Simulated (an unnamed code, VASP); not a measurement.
# Cd3Se2S: VASP beside the unnamed code

```
Cd Se S
1.0
    -2.15942    2.15942    9.14979
     2.15942   -2.15942    9.14979
     2.15942    2.15942   -9.14979
Cd Se S
3 2 1
Direct
  0.67216 0.67216 0.00000
  0.32784 0.32784 0.00000
  0.00000 0.00000 0.00000
  0.41386 0.91386 0.50000
  0.08614 0.58614 0.50000
  0.75000 0.25000 0.50000
```

Alike in both runs: functional PBE; k mesh 10 × 10 × 10; occupations gaussian, width 0.02 eV; no spin polarisation.

The unnamed code relaxed the structure, and its values are those at the end. VASP's run is a single point on that final structure, the one shown.

|  | VASP | unnamed code |
| --- | --- | --- |
| version | VASP 6.6.1 | unnamed code |
| potentials or method | VASP PAW PBE potentials, release 64 (Cd, Se, S) | scalar-relativistic, plane waves, PAW |
| plane-wave cutoff (eV) | 520 | 420 |
| valence electrons in the cell | 54 | 98 |

```tsv
	VASP	unnamed code	unnamed code less VASP
gap on the k mesh at the Fermi level (eV)	0.63	0.63	+0.001
least direct gap on the mesh (eV)	0.63	0.63	+0.001
pressure (GPa)	0.3	0.0	-0.27
```

VASP's potentials hold 54 valence electrons a cell and the unnamed code's 98, so a difference there can come from the potentials and not from the codes.

Cost of the runs:

|  | VASP | unnamed code |
| --- | --- | --- |
| wall time | not given | 51 s |
| run on | 1 core | 4 threads |
| processor | Intel Xeon 8259CL | AMD EPYC 7R43 (Zen 3) |
| launch command | `mpirun -np 1 vasp_std > vasp.out` | `dft run input.yaml --threads 4 --pin off --max-ram 8192MiB --backend cpu --events-out ev --progress --plain --runs-dir out` |

Each time is that of a single run on a host shared with other jobs, which can slow it. The unnamed code's time covers its whole relaxation, of 2 steps. The unnamed code was a development build.
